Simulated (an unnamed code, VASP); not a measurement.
Two plane-wave programs on Si3N4

```
CELL_PARAMETERS angstrom
7.60180 0.00000 0.00000
-3.80090 6.58335 0.00000
0.00000 0.00000 2.90660
ATOMIC_POSITIONS crystal
Si 0.17730 0.76770 0.25000
Si 0.40960 0.17730 0.75000
Si 0.23230 0.40960 0.25000
Si 0.82270 0.23230 0.75000
Si 0.59040 0.82270 0.25000
Si 0.76770 0.59040 0.75000
N 0.33333 0.66667 0.25000
N 0.66667 0.33333 0.75000
N 0.33370 0.03230 0.25000
N 0.30140 0.33370 0.75000
N 0.96770 0.30140 0.25000
N 0.66630 0.96770 0.75000
N 0.69860 0.66630 0.25000
N 0.03230 0.69860 0.75000
```

Alike in both runs: task relaxation of the atoms; functional PBE; k mesh 4 × 4 × 10; occupations fermi-dirac, width 0.02 eV; no spin polarisation.

|  | VASP | unnamed code |
| --- | --- | --- |
| version | VASP 6.6.1 | unnamed code |
| potentials or method | VASP PAW PBE potentials, release 64 (Si, N) | plane-wave PAW, scalar-relativistic |
| plane-wave cutoff (eV) | 520 | 420 |
| valence electrons in the cell | 64 | 64 |

VASP gave:

- gap on the k mesh at the Fermi level, each at its own relaxed structure (eV): 4.32

Question: What did the unnamed code give for the same quantities?

Answer: gap on the k mesh at the Fermi level, each at its own relaxed structure (eV): 4.33.

The unnamed code's warnings: stress scf threshold loose.

Cost of the runs:

|  | VASP | unnamed code |
| --- | --- | --- |
| wall time | not given | 16 s |
| run on | 2 cores (one MPI rank each) | 1 thread |
| processor | AMD EPYC 7R13 (Zen 3) | Intel Xeon 6975P-C (Granite Rapids) |
| launch command | `mpirun -np 2 vasp_std > vasp.out` | `dft run input.yaml --threads 1 --pin off --max-ram 3072MiB --backend cpu --events-out ev --progress --plain --runs-dir out` |

Each time is that of a single run on a host shared with other jobs, which can slow it. The unnamed code's time covers its whole relaxation, of 4 steps. The unnamed code was a development build.
